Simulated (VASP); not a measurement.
BN: single point with r2SCAN

Crystal: BN.

```xyz
4
Lattice="2.5433 0.0000 0.0000 -1.2717 2.2026 0.0000 0.0000 0.0000 4.2069" Properties=species:S:1:pos:R:3 pbc="T T T"
B     0.0000    1.4684    0.0050
B     1.2717    0.7342    2.1085
N     0.0000    1.4684    1.5810
N     1.2717    0.7342    3.6844
```

| Property | Result |
| --- | --- |
| Program | VASP 6.6.1 |
| Task | single point |
| Functional | r2SCAN |
| Potentials or basis | VASP PAW PBE potentials, release 64 (B, N) |
| Cutoff | 660 eV |
| k mesh | 12 × 12 × 6 |
| Occupations | gaussian, width 0.02 eV |
| Spin | no spin polarisation |
| Dipole correction | no |
| Further INCAR settings | ALGO = Normal; EDIFF = 1e-06; NBANDS = 16 |

```yaml
Pressure: 1.5 GPa
Largest_force: 0.005 eV/Å
Band_gap_on_the_k_mesh: 5.72 eV (least direct gap 8.99 eV)
```

Forces on the atoms (eV/Å):
```
B    0.000  0.000  0.005
B    0.000  0.000  0.005
N    0.000  0.000 -0.005
N    0.000  0.000 -0.005
```

Levels at points of the mesh, in eV from the valence-band top:
```
           k point  band 4  band 5  band 6  band 7  band 8  band 9  band 10  band 11  band 12  band 13
(0.00, 0.00, 0.00)   -2.21   -2.21   -0.27    0.00    0.00    9.08     9.08     9.31    10.23    11.57
(0.50, 0.00, 0.00)   -8.16   -7.21   -5.20   -4.54   -2.20    7.30     8.61    11.38    12.23    13.86
(0.00, 0.00, 0.50)   -5.97   -1.22   -1.22   -1.22   -1.22   10.25    10.25    10.69    10.69    10.69
(0.50, 0.00, 0.50)  -10.43   -3.93   -3.93   -3.73   -3.73    7.20     7.20    10.72    10.72    15.33
```

It took 100 s on 1 thread of Intel Xeon 8481C (shared host), peak memory 0.18 GiB.

Caveat: the PAW data sets were made with another functional, which shifts forces and pressure a little. A k mesh can miss the band edges.
